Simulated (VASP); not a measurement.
# SiC in VASP: further runs, part 2 of 2

VASP 6.6.1. Earlier steps stand in the parts before.

**3. Single point, r2SCAN**

POSCAR reads:

```
SiC
1.0
    1.5392383655     -2.6660384511      0.0000000000
    1.5392383655      2.6660384511      0.0000000000
    0.0000000000      0.0000000000     15.1068345094
Si C
6 6
Direct
    0.1666668070      0.8333331930      0.8577045802
    0.8333331930      0.1666668070      0.3577045802
    0.4999996019      0.5000003981      0.5244867871
    0.5000003981      0.4999996019      0.0244867871
    0.8333330118      0.1666669882      0.6912214195
    0.1666669882      0.8333330118      0.1912214195
    0.4999995190      0.5000004810      0.6498407295
    0.5000004810      0.4999995190      0.1498407295
    0.1666669411      0.8333330589      0.9826776942
    0.8333330589      0.1666669411      0.4826776942
    0.8333332438      0.1666667562      0.8162087895
    0.1666667562      0.8333332438      0.3162087895
```

INCAR.step1 reads:

```
ALGO = Normal
EDIFF = 1E-5
ENCUT = 660
GGA = PE
GGA_COMPAT = False
ISMEAR = 0
LASPH = True
LCHARG = False
LREAL = False
LWAVE = True
NBANDS = 36
NELM = 120
PREC = Accurate
SIGMA = 0.02
```

INCAR.step2 reads:

```
ALGO = Normal
EDIFF = 1E-6
ENCUT = 660
GGA_COMPAT = False
ISIF = 2
ISMEAR = 0
ISTART = 1
LASPH = True
LCHARG = True
LELF = True
LMIXTAU = True
LREAL = False
LVHAR = True
LWAVE = False
METAGGA = R2SCAN
NBANDS = 36
NELM = 120
PREC = Accurate
SIGMA = 0.02
```

KPOINTS reads:

```
k-points
0
Gamma
  12 12 2
```

Potentials or basis: VASP PAW PBE potentials, release 64 (Si, C).

Launch:

```console
> cat potpaw_PBE.64/Si/POTCAR potpaw_PBE.64/C/POTCAR > POTCAR
> cp INCAR.step1 INCAR
> mpirun -np 1 vasp_std > vasp.out
> cp INCAR.step2 INCAR
> mpirun -np 1 vasp_std > vasp.out
```

OUTCAR:

```text
EDIFF = 1E-6
   ENCUT = 660
   ISIF = 2
   ISMEAR = 0
   ISTART = 1
   LASPH = True
   LREAL = False
   METAGGA = R2SCAN
   NELM = 120
   PREC = Accurate

 ion  position               nearest neighbor table
   1  0.167  0.833  0.858-  11 1.88  11 1.88  11 1.88   9 1.89   5 3.08   5 3.08   5 3.08   4 3.08
                             4 3.08   4 3.08
   2  0.833  0.167  0.358-  12 1.88  12 1.88  12 1.88  10 1.89   6 3.08   6 3.08   6 3.08   3 3.08
                             3 3.08   3 3.08
   3  0.500  0.500  0.524-  10 1.89  10 1.89  10 1.89   7 1.89   5 3.08   5 3.08   5 3.08   2 3.08
                             2 3.08   2 3.08
   4  0.500  0.500  0.024-   9 1.89   9 1.89   9 1.89   8 1.89   6 3.08   6 3.08   6 3.08   1 3.08
                             1 3.08   1 3.08
   5  0.833  0.167  0.691-   7 1.88   7 1.88   7 1.88  11 1.89   1 3.08   1 3.08   1 3.08   3 3.08
                             3 3.08   3 3.08
   6  0.167  0.833  0.191-   8 1.88   8 1.88   8 1.88  12 1.89   2 3.08   2 3.08   2 3.08   4 3.08
                             4 3.08   4 3.08
   7  0.500  0.500  0.650-   5 1.88   5 1.88   5 1.88   3 1.89
   8  0.500  0.500  0.150-   6 1.88   6 1.88   6 1.88   4 1.89
   9  0.167  0.833  0.983-   4 1.89   4 1.89   4 1.89   1 1.89
  10  0.833  0.167  0.483-   3 1.89   3 1.89   3 1.89   2 1.89
  11  0.833  0.167  0.816-   1 1.88   1 1.88   1 1.88   5 1.89
  12  0.167  0.833  0.316-   2 1.88   2 1.88   2 1.88   6 1.89

  LATTYP: Found a hexagonal cell.
 ALAT       =     3.0784762089
 C/A-ratio  =     4.9072441963

  Lattice vectors:

 A1 = (   1.5392383655,  -2.6660384511,   0.0000000000)
 A2 = (   1.5392383655,   2.6660384511,   0.0000000000)
 A3 = (   0.0000000000,   0.0000000000,  15.1068345094)

Analysis of symmetry for initial positions (statically):
=====================================================================
 Subroutine PRICEL returns:
 Original cell was already a primitive cell.

 Routine SETGRP: Setting up the symmetry group for a
 hexagonal supercell.

 Subroutine GETGRP returns: Found 12 space group operations
 (whereof  2 operations were pure point group operations)
 out of a pool of 24 trial point group operations.

The static configuration has the point symmetry C_1h.
 The point group associated with its full space group is C_6v.

Analysis of symmetry for dynamics (positions and initial velocities):
=====================================================================
 Subroutine PRICEL returns:
 Original cell was already a primitive cell.

 Routine SETGRP: Setting up the symmetry group for a
 hexagonal supercell.

 Subroutine GETGRP returns: Found 12 space group operations
 (whereof  2 operations were pure point group operations)
 out of a pool of 24 trial point group operations.

The dynamic configuration has the point symmetry C_1h.
 The point group associated with its full space group is C_6v.

 Subroutine INISYM returns: Found 12 space group operations
 (whereof  2 operations are pure point group operations),
 and found     1 'primitive' translations
[... 94 lines left out ...]
  0.250000  0.000000  0.500000      6.000000
  0.333333  0.000000  0.500000      6.000000
 [... further k-points ...]
   k-points           NKPTS =     38   k-points in BZ     NKDIM =     38   number of bands    NBANDS=     36
   number of dos      NEDOS =    301   number of ions     NIONS =     12
   total plane-waves  NPLWV = 100352
   dimension x,y,z NGX =    28 NGY =   28 NGZ =  128
   dimension x,y,z NGXF=    56 NGYF=   56 NGZF=  256
   ions per type =               6   6
   NGX,Y,Z   is equivalent  to a cutoff of  15.12, 15.12, 14.09 a.u.
   NGXF,Y,Z  is equivalent  to a cutoff of  30.24, 30.24, 28.17 a.u.
 SYSTEM =  unknown system
   PREC   = accura    normal or accurate (medium, high low for compatibility)
   ISTART =      1    job   : 0-new  1-cont  2-samecut
   ICHARG =      0    charge: 1-file 2-atom 10-const
   ISPIN  =      1    spin polarized calculation?
   LNONCOLLINEAR =      F non collinear calculations
   LSORBIT =      F    spin-orbit coupling
   LASPH  =      T    aspherical Exc in radial PAW
   ENCUT  =  660.0 eV  48.51 Ry    6.96 a.u.   6.45  6.45 31.64*2*pi/ulx,y,z
   NELM   =    120;   NELMIN=  2; NELMDL=  0     # of ELM steps
   EDIFF  = 0.1E-05   stopping-criterion for ELM
   LREAL  =      F    real-space projection
   EDIFFG = 0.1E-04   stopping-criterion for IOM
   NSW    =      0    number of steps for IOM
   IBRION =     -1    ionic relax: 0-MD 1-quasi-New 2-CG
   NFREE  =      0    steps in history (QN), initial steepest desc. (CG)
   ISIF   =      2    stress and relaxation
   ISYM   =      2    0-nonsym 1-usesym 2-fastsym
   POTIM  = 0.5000    time-step for ionic-motion
   TEBEG  =    0.0;   TEEND  =   0.0 temperature during run
   PSTRESS=    0.0 pullay stress
   NELECT =      48.0000    total number of electrons
   NUPDOWN=      -1.0000    fix difference up-down
   EMIN   =  10.00;   EMAX   =-10.00  energy-range for DOS
   EFERMI =   0.00;   METHOD = LEGACY
   ISMEAR =     0;   SIGMA  =   0.02  broadening in eV -4-tet -1-fermi 0-gaus
   EFERMI_NEDOS =   21; number of points for ismear=-14 and -15
   IALGO  =     38    algorithm
   IMIX   =      4    mixing-type and parameters
     AMIX     =   0.40;   BMIX     =  1.00
     AMIX_MAG =   1.60;   BMIX_MAG =  1.00
  volume/ion in A,a.u.               =      10.33        69.73
  Fermi-wavevector in a.u.,A,eV,Ry     =   1.193154  2.254735 19.369492  1.423617
  Thomas-Fermi vector in A             =   2.329176
   LORBIT       =      0    0 simple, 1 ext, 2 COOP (PROOUT), +10 PAW based schemes
   METAGGA = R2SCAN    functional components
   LHFCALC =     F    Hartree Fock is set to
   AEXX    =    0.0000 exact exchange contribution
   IVDW    =     0    specifies the selected vdW correction
   LEPSILON=     F    determine dielectric tensor
   LRPA    =     F    only Hartree local field effects (RPA)
 non-spin polarized calculation
 Gauss-broadening in eV      SIGMA  =   0.02
  energy-cutoff  :      660.00
  volume of cell :      123.99
 maximum number of plane-waves:      4827
 NGX is ok and might be reduce to    28

 number of electron      48.0000001 magnetization

 Free energy of the ion-electron system (eV)
  ---------------------------------------------------
  ext. energy  EPLUGINS =         0.00000000
  ---------------------------------------------------
  free energy    TOTEN  =      -115.99170395 eV

  energy without entropy =     -115.99170395  energy(sigma->0) =     -115.99170395

 E-fermi :   8.1496     XC(G=0): -11.9379

 val. band max:        8.0435125762   @ k =   0.0000   0.0000   0.0000
 cond. band min:      10.4436463259   @ k =   0.5000   0.0000   0.0000
 fundamental gap:      2.4001337497
 Fermi energy:         8.1495949276

 k-point     1 :       0.0000    0.0000    0.0000
  band No.  band energies     occupation
      1      -8.2007      2.00000
      2      -7.6599      2.00000
      3      -7.6236      2.00000
      4      -6.0855      2.00000
      5      -6.0546      2.00000
      6      -4.5708      2.00000
[... 925 lines left out ...]
     35      16.5246      0.00000
     36      16.5246      0.00000

 [... further k-points ...]

------------------------ aborting loop because EDIFF is reached ----------------------------------------

  FORCE on cell =-STRESS in cart. coord.  units (eV):
  Direction    XX          YY          ZZ          XY          YZ          ZX
  --------------------------------------------------------------------------------------
  -------------------------------------------------------------------------------------
  Total       -0.3159840     -0.3159839     -0.3112283      0.0000000      0.0000000     -0.0000000
  in kB       -4.0831937     -4.0831918     -4.0217390      0.0000000      0.0000000     -0.0000000
  external PRESSURE =      -4.0627082 kB  Pullay stress =       0.0000000 kB

 VOLUME and BASIS-vectors are now :
 -----------------------------------------------------------------------------
  energy-cutoff  :      660.00
  volume of cell :      123.99
      direct lattice vectors                 reciprocal lattice vectors
     1.539238365 -2.666038451  0.000000000     0.324835978 -0.187544182  0.000000000
     1.539238365  2.666038451  0.000000000     0.324835978  0.187544182  0.000000000
     0.000000000  0.000000000 15.106834509     0.000000000  0.000000000  0.066195205

 POSITION                                       TOTAL-FORCE (eV/Angst)
 -----------------------------------------------------------------------------------
      1.53924      1.77736     12.95720        -0.000000      0.000000      0.000632
      1.53924     -1.77736      5.40378        -0.000000      0.000000      0.000632
      1.53924      0.00000      7.92334        -0.000000      0.000000     -0.001639
      1.53924     -0.00000      0.36992        -0.000000      0.000000     -0.001639
      1.53924     -1.77736     10.44217        -0.000000     -0.000000      0.000620
      1.53924      1.77736      2.88875        -0.000000      0.000000      0.000620
      1.53924      0.00000      9.81704         0.000000     -0.000000      0.000127
      1.53924     -0.00000      2.26362        -0.000000      0.000000      0.000127
      1.53924      1.77736     14.84515        -0.000000     -0.000000      0.000089
      1.53924     -1.77736      7.29173        -0.000000     -0.000000      0.000089
      1.53924     -1.77736     12.33033         0.000000     -0.000000      0.000172
      1.53924      1.77736      4.77691        -0.000000      0.000000      0.000172
 -----------------------------------------------------------------------------------
    total drift:                               -0.000000     -0.001402      0.000003

  FREE ENERGIE OF THE ION-ELECTRON SYSTEM (eV)
  ---------------------------------------------------
  free  energy   TOTEN  =      -115.9917039523 eV

  energy  without entropy=     -115.9917039523  energy(sigma->0) =     -115.99170395
```

Wall time 17 min (1 thread of Oxide Virtual Turin-like, shared host); peak memory 0.41 GiB.

What came out:

```yaml
Free_energy: -115.9917 eV
Pressure: -0.4 GPa
Band_gap_on_the_k_mesh: 2.40 eV (least direct gap 3.56 eV)
```

Caveat: the PAW data sets were made with another functional, which shifts forces and pressure a little. A k mesh can miss the band edges.

**4. Single point, r2SCAN**

POSCAR reads:

```
SiC
1.0
    1.5392899394     -2.6665821222      0.0000000000
    1.5392899394      2.6665821222      0.0000000000
    0.0000000000      0.0000000000     15.1073107133
Si C
6 6
Direct
    0.1667142040      0.8332857960      0.8576505320
    0.8332857960      0.1667142040      0.3576505320
    0.4998877866      0.5001122134      0.5245197134
    0.5001122134      0.4998877866      0.0245197134
    0.8332699088      0.1667300912      0.6912407930
    0.1667300912      0.8332699088      0.1912407930
    0.4999177744      0.5000822256      0.6498549120
    0.5000822256      0.4999177744      0.1498549120
    0.1667697302      0.8332302698      0.9826584102
    0.8332302698      0.1667697302      0.4826584102
    0.8333605557      0.1666394443      0.8162156395
    0.1666394443      0.8333605557      0.3162156395
```

INCAR.step1 reads:

```
SYSTEM = SiC
PREC = Accurate
ENCUT = 660
ISMEAR = 0
SIGMA = 0.1
LREAL = .FALSE.
LASPH = .TRUE.
NELM = 120
NBANDS = 36
GGA = PE
ALGO = Normal
EDIFF = 1E-5
LWAVE = .TRUE.
LCHARG = .FALSE.
GGA_COMPAT = .FALSE.
```

INCAR.step2 reads:

```
SYSTEM = SiC
PREC = Accurate
ENCUT = 660
EDIFF = 1E-6
ISMEAR = 0
SIGMA = 0.1
LREAL = .FALSE.
LASPH = .TRUE.
NELM = 120
ALGO = Normal
ISIF = 2
LWAVE = .FALSE.
LCHARG = .FALSE.
METAGGA = R2SCAN
LMIXTAU = .TRUE.
NBANDS = 36
ISTART = 1
GGA_COMPAT = .FALSE.
```

KPOINTS reads:

```
regular mesh
0
G
  8 8 2
  0 0 0
```

Launch:

```console
> cat potpaw_PBE.64/Si/POTCAR potpaw_PBE.64/C/POTCAR > POTCAR
> cp INCAR.step1 INCAR
> mpirun -np 1 vasp_std > vasp.out
> cp INCAR.step2 INCAR
> mpirun -np 1 vasp_std > vasp.out
```

Run time: 18 min. Hardware: 1 thread of Oxide Virtual Turin-like, shared host; peak memory 0.42 GiB.

The run converged. Its results:

```yaml
Free_energy: -115.9887 eV
Pressure: -0.5 GPa
Largest_force: 0.027 eV/Å
Band_gap_on_the_k_mesh: 2.40 eV (least direct gap 3.56 eV)
```

Forces in eV/Å, atoms in the order of the input:
```
Si   0.000  0.002  0.027
Si   0.000 -0.002  0.027
Si   0.000 -0.003 -0.023
Si   0.000  0.003 -0.023
Si   0.000  0.001 -0.008
Si   0.000 -0.001 -0.008
C    0.000 -0.003  0.006
C    0.000  0.003  0.006
C    0.000 -0.001  0.007
C    0.000  0.001  0.007
C    0.000 -0.002 -0.010
C    0.000  0.002 -0.010
```

Stress tensor (GPa, compression positive):
```
-0.43  0.00  0.00
 0.00 -0.53  0.00
 0.00  0.00 -0.44
```

Levels at points of the mesh, in eV from the valence-band top:
| k point | band 20 | band 21 | band 22 | band 23 | band 24 | band 25 | band 26 | band 27 | band 28 | band 29 |
| --- | --- | --- | --- | --- | --- | --- | --- | --- | --- | --- |
| (0.00, 0.00, 0.00) | -0.31 | -0.31 | -0.04 | 0.00 | 0.00 | 5.76 | 5.93 | 6.33 | 6.85 | 6.91 |
| (0.50, 0.00, 0.00) | -2.34 | -1.89 | -1.87 | -1.71 | -1.16 | 2.40 | 2.61 | 3.67 | 4.35 | 5.10 |
| (0.50, 0.50, 0.00) | -2.34 | -1.89 | -1.87 | -1.71 | -1.16 | 2.40 | 2.62 | 3.68 | 4.35 | 5.10 |
| (0.00, 0.00, 0.50) | -0.67 | -0.10 | -0.10 | -0.10 | -0.10 | 5.82 | 5.82 | 6.57 | 6.57 | 7.29 |
| (0.50, 0.00, 0.50) | -2.46 | -1.79 | -1.79 | -1.37 | -1.37 | 2.46 | 2.46 | 3.89 | 3.89 | 5.35 |
| (0.50, 0.50, 0.50) | -2.46 | -1.79 | -1.79 | -1.37 | -1.37 | 2.46 | 2.46 | 3.89 | 3.89 | 5.35 |

Caveat: the PAW data sets were made with another functional, which shifts forces and pressure a little. A k mesh can miss the band edges.

**5. Summary**

```tsv
cell	k mesh	smearing	gap on the mesh (eV)	pressure (GPa)	largest force (eV/Å)
a = 3.080, b = 3.080, c = 15.122 Å, angles 90.0, 90.0, 120.0°, 12 atoms, atomic positions A	6 × 6 × 2	gaussian 0.1 eV	2.24	-0.5	0.75
a = 3.078, b = 3.078, c = 15.107 Å, angles 90.0, 90.0, 120.0°, 12 atoms, atomic positions B	12 × 12 × 2	gaussian 0.02 eV	2.40	-0.4	-
a = 3.079, b = 3.079, c = 15.107 Å, angles 90.0, 90.0, 120.0°, 12 atoms, atomic positions C	8 × 8 × 2	gaussian 0.1 eV	2.40	-0.5	0.03
```

Alike in all rows: task single point; level r2SCAN; potentials or basis VASP PAW PBE potentials, release 64 (Si, C); no spin polarisation; cutoff (eV) 660.

Caveats: the PAW data sets were made with another functional, which shifts forces and pressure a little.

Absolute energies hang on the potentials; compare differences alone.
